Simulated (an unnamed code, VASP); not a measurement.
**BN in VASP and in the unnamed code**

```
CELL_PARAMETERS angstrom
0.00000 1.80800 1.80800
1.80800 0.00000 1.80800
1.80800 1.80800 0.00000
ATOMIC_POSITIONS crystal
B 0.00000 0.00000 0.00000
N 0.25000 0.25000 0.25000
```

Alike in both runs: task relaxation of cell and atoms; functional LDA; k mesh 10 × 10 × 10; occupations gaussian, width 0.1 eV; no spin polarisation.

```csv
,VASP,unnamed code
version,VASP 6.6.1,unnamed code
potentials or method,"VASP PAW LDA potentials, release 64 (B, N), cutoff 600 eV","scalar-relativistic, plane waves, PAW"
valence electrons in the cell,8,8
```

|  | VASP | unnamed code | unnamed code less VASP |
| --- | --- | --- | --- |
| gap on the k mesh at the Fermi level, each at its own relaxed structure (eV) | 4.38 | 4.39 | +0.013 |
| relaxed volume (Å³/atom) | 5.75 | 5.74 | -0.013 |
| relaxed cell length with the largest relative difference (Å) | 2.533 | 2.531 | -0.0019 |

LDA's correlation is that of Perdew and Zunger in VASP and of Perdew and Wang (1992) in the unnamed code.

How long it took:

- unnamed code: 1.3 s of wall time on 4 threads of an Intel Xeon Platinum 8259CL (Skylake/Cascade Lake), started by `dft run input.yaml --threads 4 --pin off --max-ram 10240MiB --backend cpu --events-out ev --progress --plain --runs-dir out`.

Each run was timed once on a host shared with other jobs, which can slow it. The unnamed code's time covers its whole relaxation, of 4 steps. The unnamed code was a development build.
